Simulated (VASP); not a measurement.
# Pb8F15 (a cell with a defect) in VASP: further runs

Pb8F15 (a cell with a defect) is run at these levels: PBEsol; tasks: single point.

All numbers are computed with VASP 6.6.1; they aren't measurements. Logs are shortened: lines on timing, memory, paths and dates and some standing lists are left out, and cuts for length are marked.

### Step 1. The cell of the first run

The cell holds a defect, 23 atoms: a = 8.342 Å, b = 8.342 Å, c = 8.342 Å, α = 60.00°, β = 60.00°, γ = 60.00°.

### Step 2. Single point, PBEsol (atoms taken out, then relaxed in part)

The input, INCAR:

```
SYSTEM = Pb8F15
PREC     = Accurate       ! precision mode
ENCUT    = 520            ! plane-wave cutoff, eV
EDIFF    = 1E-7           ! SCF threshold, eV
ISMEAR   = 0              ! smearing method
SIGMA    = 0.05           ! smearing width, eV
LREAL    = Auto         
LASPH    = .TRUE.         ! aspherical terms in the spheres
NELM     = 100            ! most SCF steps
ALGO     = Normal         ! electronic algorithm
ISIF     = 2              ! what is computed and relaxed
LWAVE    = .FALSE.        ! write WAVECAR
LCHARG   = .FALSE.        ! write CHGCAR
GGA      = PS             ! functional
NELECT   = 216.0        
NBANDS   = 126            ! bands
KPAR     = 2
```

The input, KPOINTS:

```
Automatic mesh
0
G
  4 4 4
  0 0 0
```

The input, POSCAR:

```
Pb8F15
1.0
    0.0000000000     -5.8988066294     -5.8988066294
   -5.8988066294     -5.8988066294      0.0000000000
   -5.8988066294      0.0000000000     -5.8988066294
Pb F
8 15
Direct
    0.5007473061     -0.0002491020     -0.0002491020
    0.5037662539      0.5037662539     -0.0112987617
    0.5037662539     -0.0112987617      0.5037662539
    0.5037662539      0.5037662539      0.5037662539
    0.9997508980     -0.0002491020     -0.0002491020
    0.9997508980      0.5007473061     -0.0002491020
    0.9997508980     -0.0002491020      0.5007473061
    0.9887012383      0.5037662539      0.5037662539
    0.3819181730      0.8680818270      0.3819181730
    0.3819181730      0.3819181730      0.8680818270
    0.3819181730      0.8680818270      0.8680818270
    0.8680818270      0.3819181730      0.3819181730
    0.8680818270      0.8680818270      0.3819181730
    0.8680818270      0.3819181730      0.8680818270
    0.8750000000      0.8750000000      0.8750000000
    0.1250000000      0.1250000000      0.1250000000
    0.1307585407      0.6192414593      0.1307585407
    0.1307585407      0.1307585407      0.6192414593
    0.1307585407      0.6192414593      0.6192414593
    0.6192414593      0.1307585407      0.1307585407
    0.6192414593      0.6192414593      0.1307585407
    0.6192414593      0.1307585407      0.6192414593
    0.6250000000      0.6250000000      0.6250000000
```

Potentials or basis: VASP PAW PBE potentials, release 64 (Pb_d, F).

Command:

```console
cat potpaw_PBE.64/Pb_d/POTCAR potpaw_PBE.64/F/POTCAR > POTCAR
mpirun -np 2 vasp_std > vasp.out
```

OUTCAR:

```text
SYSTEM = Pb8F15
   PREC = Accurate
   ENCUT = 520
   EDIFF = 1E-7
   ISMEAR = 0
   LREAL = Auto
   LASPH = .TRUE.
   NELM = 100
   ISIF = 2
   GGA = PS
   NELECT = 216.0

 ion  position               nearest neighbor table
   1  0.501  1.000  1.000-  15 2.55  16 2.56  20 2.59  21 2.59  22 2.59  10 2.60   9 2.60  11 2.60

   2  0.504  0.504  0.989-  23 2.48  10 2.48  14 2.48  11 2.48  20 2.54  17 2.54  21 2.54   4 4.05
                             8 4.05   3 4.05
   3  0.504  0.989  0.504-  23 2.48   9 2.48  13 2.48  11 2.48  20 2.54  18 2.54  22 2.54   4 4.05
                             8 4.05   2 4.05
   4  0.504  0.504  0.504-  23 2.48  10 2.48  12 2.48   9 2.48  21 2.54  22 2.54  19 2.54   3 4.05
                             8 4.05   2 4.05
   5  1.000  1.000  1.000-  15 2.55  16 2.56  17 2.59  18 2.59  20 2.59  14 2.60  11 2.60  13 2.60

   6  1.000  0.501  1.000-  15 2.55  16 2.56  17 2.59  19 2.59  21 2.59  12 2.60  10 2.60  14 2.60

   7  1.000  1.000  0.501-  15 2.55  16 2.56  18 2.59  19 2.59  22 2.59  12 2.60   9 2.60  13 2.60

   8  0.989  0.504  0.504-  23 2.48  12 2.48  14 2.48  13 2.48  18 2.54  17 2.54  19 2.54   3 4.05
                             4 4.05   2 4.05
   9  0.382  0.868  0.382-   3 2.48   4 2.48   1 2.60   7 2.60
  10  0.382  0.382  0.868-   2 2.48   4 2.48   1 2.60   6 2.60
  11  0.382  0.868  0.868-   2 2.48   3 2.48   5 2.60   1 2.60
  12  0.868  0.382  0.382-   8 2.48   4 2.48   7 2.60   6 2.60
  13  0.868  0.868  0.382-   3 2.48   8 2.48   5 2.60   7 2.60
  14  0.868  0.382  0.868-   2 2.48   8 2.48   5 2.60   6 2.60
  15  0.875  0.875  0.875-   1 2.55   6 2.55   7 2.55   5 2.55
  16  0.125  0.125  0.125-   5 2.56   1 2.56   6 2.56   7 2.56
  17  0.131  0.619  0.131-   2 2.54   8 2.54   6 2.59   5 2.59
  18  0.131  0.131  0.619-   3 2.54   8 2.54   7 2.59   5 2.59
  19  0.131  0.619  0.619-   4 2.54   8 2.54   7 2.59   6 2.59
  20  0.619  0.131  0.131-   2 2.54   3 2.54   1 2.59   5 2.59
  21  0.619  0.619  0.131-   4 2.54   2 2.54   1 2.59   6 2.59
  22  0.619  0.131  0.619-   4 2.54   3 2.54   1 2.59   7 2.59
  23  0.625  0.625  0.625-   2 2.48   3 2.48   8 2.48   4 2.48

  LATTYP: Found a face centered cubic cell.
 ALAT       =    11.7976132588

  Lattice vectors:

 A1 = (   0.0000000000,  -5.8988066294,  -5.8988066294)
 A2 = (  -5.8988066294,  -5.8988066294,   0.0000000000)
 A3 = (  -5.8988066294,   0.0000000000,  -5.8988066294)

Analysis of symmetry for initial positions (statically):
=====================================================================
 Subroutine PRICEL returns:
 Original cell was already a primitive cell.

 Routine SETGRP: Setting up the symmetry group for a
 face centered cubic supercell.

 Subroutine GETGRP returns: Found 24 space group operations
 (whereof  6 operations were pure point group operations)
 out of a pool of 48 trial point group operations.

The static configuration has the point symmetry C_3v.
 The point group associated with its full space group is T_d .

Analysis of symmetry for dynamics (positions and initial velocities):
=====================================================================
 Subroutine PRICEL returns:
 Original cell was already a primitive cell.

 Routine SETGRP: Setting up the symmetry group for a
 face centered cubic supercell.

 Subroutine GETGRP returns: Found 24 space group operations
 (whereof  6 operations were pure point group operations)
 out of a pool of 48 trial point group operations.

The dynamic configuration has the point symmetry C_3v.
 The point group associated with its full space group is T_d .

 Subroutine INISYM returns: Found 24 space group operations
 (whereof  6 operations are pure point group operations),
 and found     1 'primitive' translations

----------------------------------------------------------------------------------------

                                     Primitive cell

  volume of cell :     410.5088

  direct lattice vectors                    reciprocal lattice vectors
     0.000000000 -5.898806629 -5.898806629     0.084762907 -0.084762907 -0.084762907
    -5.898806629 -5.898806629  0.000000000    -0.084762907 -0.084762907  0.084762907
    -5.898806629  0.000000000 -5.898806629    -0.084762907  0.084762907 -0.084762907

  length of vectors
     8.342172337  8.342172337  8.342172337     0.146813662  0.146813662  0.146813662

  position of ions in fractional coordinates (direct lattice)
     0.500747306  0.999750898  0.999750898
     0.503766254  0.503766254  0.988701238
     0.503766254  0.988701238  0.503766254
     0.503766254  0.503766254  0.503766254
     0.999750898  0.999750898  0.999750898
     0.999750898  0.500747306  0.999750898
[... 15 lines left out ...]
     0.619241459  0.130758541  0.619241459
     0.625000000  0.625000000  0.625000000

  ion indices of the primitive-cell ions
   primitive index   ion index
                 1           1
                 2           2
                 3           3
                 4           4
                 5           5
                 6           6
[... 15 lines left out ...]
                22          22
                23          23

----------------------------------------------------------------------------------------

 KPOINTS: Automatic mesh

Automatic generation of k-mesh.
 Grid dimensions read from file:
 generate k-points for:    4    4    4

 Generating k-lattice:

  Cartesian coordinates                     Fractional coordinates (reciprocal lattice)
     0.021190727 -0.021190727 -0.021190727     0.250000000  0.000000000  0.000000000
    -0.021190727 -0.021190727  0.021190727     0.000000000  0.250000000  0.000000000
    -0.021190727  0.021190727 -0.021190727     0.000000000  0.000000000  0.250000000

  Length of vectors
     0.036703416  0.036703416  0.036703416

  Shift w.r.t. Gamma in fractional coordinates (k-lattice)
     0.000000000  0.000000000  0.000000000

 Subroutine IBZKPT returns following result:
 ===========================================

 Found      8 irreducible k-points:

 Following reciprocal coordinates:
            Coordinates               Weight
  0.000000  0.000000  0.000000      1.000000
  0.250000  0.000000  0.000000      8.000000
  0.500000  0.000000  0.000000      4.000000
  0.250000  0.250000  0.000000      6.000000
  0.500000  0.250000  0.000000     24.000000
 -0.250000  0.250000  0.000000     12.000000
  0.500000  0.500000  0.000000      3.000000
 -0.250000  0.500000  0.250000      6.000000
   k-points           NKPTS =      8   k-points in BZ     NKDIM =      8   number of bands    NBANDS=    126
   number of dos      NEDOS =    301   number of ions     NIONS =     23
   total plane-waves  NPLWV = 262144
   dimension x,y,z NGX =    64 NGY =   64 NGZ =   64
   dimension x,y,z NGXF=   128 NGYF=  128 NGZF=  128
   ions per type =               8  15
   NGX,Y,Z   is equivalent  to a cutoff of  12.75, 12.75, 12.75 a.u.
   NGXF,Y,Z  is equivalent  to a cutoff of  25.51, 25.51, 25.51 a.u.
 SYSTEM =  Pb8F15
   PREC   = accura    normal or accurate (medium, high low for compatibility)
   ISTART =      0    job   : 0-new  1-cont  2-samecut
   ICHARG =      2    charge: 1-file 2-atom 10-const
   ISPIN  =      1    spin polarized calculation?
   LNONCOLLINEAR =      F non collinear calculations
   LSORBIT =      F    spin-orbit coupling
   LASPH  =      T    aspherical Exc in radial PAW
   ENCUT  =  520.0 eV  38.22 Ry    6.18 a.u.  15.51 15.51 15.51*2*pi/ulx,y,z
   NELM   =    100;   NELMIN=  2; NELMDL= -5     # of ELM steps
   EDIFF  = 0.1E-06   stopping-criterion for ELM
   LREAL  =      T    real-space projection
   EDIFFG = 0.1E-05   stopping-criterion for IOM
   NSW    =      0    number of steps for IOM
   IBRION =     -1    ionic relax: 0-MD 1-quasi-New 2-CG
   NFREE  =      0    steps in history (QN), initial steepest desc. (CG)
   ISIF   =      2    stress and relaxation
   ISYM   =      2    0-nonsym 1-usesym 2-fastsym
   POTIM  = 0.5000    time-step for ionic-motion
   TEBEG  =    0.0;   TEEND  =   0.0 temperature during run
   PSTRESS=    0.0 pullay stress
   NELECT =     216.0000    total number of electrons
   NUPDOWN=      -1.0000    fix difference up-down
   EMIN   =  10.00;   EMAX   =-10.00  energy-range for DOS
   EFERMI =   0.00;   METHOD = LEGACY
   ISMEAR =     0;   SIGMA  =   0.05  broadening in eV -4-tet -1-fermi 0-gaus
   EFERMI_NEDOS =   21; number of points for ismear=-14 and -15
   IALGO  =     38    algorithm
   IMIX   =      4    mixing-type and parameters
     AMIX     =   0.40;   BMIX     =  1.00
     AMIX_MAG =   1.60;   BMIX_MAG =  1.00
  volume/ion in A,a.u.               =      17.85       120.45
  Fermi-wavevector in a.u.,A,eV,Ry     =   1.321656  2.497569 23.766328  1.746776
  Thomas-Fermi vector in A             =   2.451394
   LORBIT       =      0    0 simple, 1 ext, 2 COOP (PROOUT), +10 PAW based schemes
   GGA     = PS    functional components
   LHFCALC =     F    Hartree Fock is set to
   AEXX    =    0.0000 exact exchange contribution
   IVDW    =     0    specifies the selected vdW correction
   LEPSILON=     F    determine dielectric tensor
   LRPA    =     F    only Hartree local field effects (RPA)
 non-spin polarized calculation
 Gauss-broadening in eV      SIGMA  =   0.05
  energy-cutoff  :      520.00
  volume of cell :      410.51
 maximum number of plane-waves:     11082
 NGX is ok and might be reduce to    64

 number of electron     216.0000006 magnetization

 Free energy of the ion-electron system (eV)
  ---------------------------------------------------
  ext. energy  EPLUGINS =         0.00000000
  ---------------------------------------------------
  free energy    TOTEN  =      -117.88839645 eV

  energy without entropy =     -117.88839645  energy(sigma->0) =     -117.88839645

 E-fermi :   2.0428     XC(G=0):  -9.5260

 val. band max:        1.7838762578   @ k =   0.0000   0.0000   0.0000
 cond. band min:       5.1569787624   @ k =   0.0000   0.0000   0.0000
 fundamental gap:      3.3731025045
 Fermi energy:         2.0427518628

 k-point     1 :       0.0000    0.0000    0.0000
  band No.  band energies     occupation
      1     -19.8901      2.00000
      2     -19.1571      2.00000
      3     -18.9801      2.00000
      4     -18.9801      2.00000
      5     -18.9801      2.00000
      6     -18.9748      2.00000
[... 112 lines left out ...]
    119       8.8779      0.00000
    120       8.8779      0.00000

 k-point     2 :       0.2500    0.0000    0.0000
  band No.  band energies     occupation
      1     -19.8893      2.00000
      2     -19.1352      2.00000
      3     -19.0079      2.00000
      4     -18.9827      2.00000
      5     -18.9827      2.00000
      6     -18.9759      2.00000
[... 734 lines left out ...]
      3     -19.0413      2.00000
      4     -19.0318      2.00000
      5     -19.0159      2.00000
      6     -18.9689      2.00000
[... 112 lines left out ...]
    119       7.8979      0.00000
    120       7.9147      0.00000
 [bands above 120 left out]

------------------------ aborting loop because EDIFF is reached ----------------------------------------

  FORCE on cell =-STRESS in cart. coord.  units (eV):
  Direction    XX          YY          ZZ          XY          YZ          ZX
  --------------------------------------------------------------------------------------
  -------------------------------------------------------------------------------------
  Total      -10.1202549    -10.1202549    -10.1202549      0.0000000     -0.0000000     -0.0000000
  in kB      -39.4984052    -39.4984052    -39.4984052      0.0000000     -0.0000000     -0.0000000
  external PRESSURE =     -39.4984052 kB  Pullay stress =       0.0000000 kB

 VOLUME and BASIS-vectors are now :
 -----------------------------------------------------------------------------
  energy-cutoff  :      520.00
  volume of cell :      410.51
      direct lattice vectors                 reciprocal lattice vectors
     0.000000000 -5.898806629 -5.898806629     0.084762907 -0.084762907 -0.084762907
    -5.898806629 -5.898806629  0.000000000    -0.084762907 -0.084762907  0.084762907
    -5.898806629  0.000000000 -5.898806629    -0.084762907  0.084762907 -0.084762907

 POSITION                                       TOTAL-FORCE (eV/Angst)
 -----------------------------------------------------------------------------------
    -11.79467     -8.85115     -8.85115        -0.003918      0.003918      0.003918
     -8.80378     -5.94324     -8.80378        -0.001510      0.001510     -0.001510
     -8.80378     -8.80378     -5.94324        -0.001510     -0.001510      0.001510
     -5.94324     -5.94324     -5.94324         0.001510      0.001510      0.001510
    -11.79467    -11.79467    -11.79467        -0.003918     -0.003918     -0.003918
     -8.85115     -8.85115    -11.79467         0.003918      0.003918     -0.003918
[... 15 lines left out ...]
     -4.42410     -4.42410     -7.30557        -0.000000     -0.000000      0.000495
     -7.37351     -7.37351     -7.37351        -0.000000     -0.000000     -0.000000
 -----------------------------------------------------------------------------------
    total drift:                               -0.000010     -0.000010     -0.000010

  FREE ENERGIE OF THE ION-ELECTRON SYSTEM (eV)
  ---------------------------------------------------
  free  energy   TOTEN  =      -117.8883964499 eV

  energy  without entropy=     -117.8883964499  energy(sigma->0) =     -117.88839645
```

Run time: 15 min. Hardware: 2 MPI ranks of Intel Xeon Platinum 8375C at 2.90GHz (Ice Lake), shared host; peak memory 0.68 GiB.

What came out:

| Item | Value |
| --- | --- |
| Free energy | -117.8884 eV |
| Largest force | 0.007 eV/Å |

Forces on the atoms (eV/Å):
```
Pb  -0.004  0.004  0.004
Pb  -0.002  0.002 -0.002
Pb  -0.002 -0.002  0.002
Pb   0.002  0.002  0.002
Pb  -0.004 -0.004 -0.004
Pb   0.004  0.004 -0.004
Pb   0.004 -0.004  0.004
Pb   0.002 -0.002 -0.002
F    0.000  0.000  0.002
F    0.000  0.002  0.000
F   -0.002  0.000  0.000
F    0.002  0.000  0.000
F    0.000 -0.002  0.000
F    0.000  0.000 -0.002
F    0.000  0.000  0.000
F    0.000  0.000  0.000
F    0.000  0.000  0.000
F    0.000  0.000  0.000
F    0.000  0.000  0.000
F    0.000  0.000  0.000
F    0.000  0.000  0.000
F    0.000  0.000  0.000
F    0.000  0.000  0.000
```

Levels at points of the mesh, in eV from the Fermi level:
| k point | band 105 | band 106 | band 107 | band 108 | band 109 | band 110 | band 111 | band 112 |
| --- | --- | --- | --- | --- | --- | --- | --- | --- |
| (0.00, 0.00, 0.00) | -0.35 | -0.35 | -0.35 | -0.26 | 3.11 | 4.15 | 4.15 | 4.40 |
| (0.50, 0.00, 0.00) | -0.44 | -0.44 | -0.40 | -0.34 | 3.70 | 4.58 | 4.77 | 4.77 |
| (0.50, 0.50, 0.00) | -0.51 | -0.49 | -0.28 | -0.28 | 3.92 | 4.52 | 4.94 | 4.94 |

Caveat: the cell carries a net charge on a neutralising background, which shifts energy and pressure; the cell differs from its parent crystal (atoms taken out, then relaxed in part); the cell is charged against a uniform background, so pressure and absolute levels hang on convention; the PAW data sets were made with another functional, which shifts forces and pressure a little; spin-orbit coupling is left out, which moves the levels of the heavy elements.

(Continued in part 2 of 2.)
